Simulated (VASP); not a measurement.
# ScTl2PtN3: single point with PBE

The system is ScTl2PtN3.

```
Sc Tl Pt N
1.0
     2.11541    1.22133    9.56292
    -2.11541    1.22133    9.56292
     0.00000   -2.44266    9.56292
Sc Tl Pt N
1 2 1 3
Direct
  0.00000 0.00000 0.00000
  0.39979 0.39979 0.39979
  0.60021 0.60021 0.60021
  0.50000 0.50000 0.50000
  0.00000 0.00000 0.50000
  0.50000 0.00000 0.00000
  0.00000 0.50000 0.00000
```

The cell was generated, and may not be a known phase.

```json
{
  "Program": "VASP 6.6.1",
  "Task": "single point",
  "Functional": "PBE",
  "Potentials or basis": "VASP PAW PBE potentials, release 64 (Sc_sv, Tl_d, Pt, N)",
  "Cutoff": "600 eV",
  "k mesh": "3 × 3 × 3",
  "Occupations": "gaussian, width 0.15 eV",
  "Spin": "no spin polarisation",
  "Dipole correction": "no",
  "Further INCAR settings": "ALGO = Normal; EDIFF = 1e-06; NBANDS = 40"
}
```

The pressure is -0.2 GPa, the largest force is 0.005 eV/Å and the band gap on the k mesh is zero (bands 31 and 32 overlap by 0.24 eV).

Forces in eV/Å, atoms in the order of the input:
```
Sc   0.000  0.000  0.000
Tl   0.000  0.000  0.005
Tl   0.000  0.000 -0.005
Pt   0.000  0.000  0.000
N    0.000  0.000  0.000
N    0.000  0.000  0.000
N    0.000  0.000  0.000
```

Levels at points of the mesh, in eV from the Fermi level:
```csv
k point,band 29,band 30,band 31,band 32,band 33,band 34
"(0.00, 0.00, 0.00)",-0.29,-0.29,-0.21,0.49,0.49,1.22
```

Run time: 5.6 min on 1 thread of Intel(R) Xeon(R) Processor (Emerald Rapids) (shared host), peak memory 0.94 GiB.

Caveat: the k points lie up to 0.58 Å⁻¹ apart; spin-orbit coupling is left out, which moves the levels of the heavy elements.
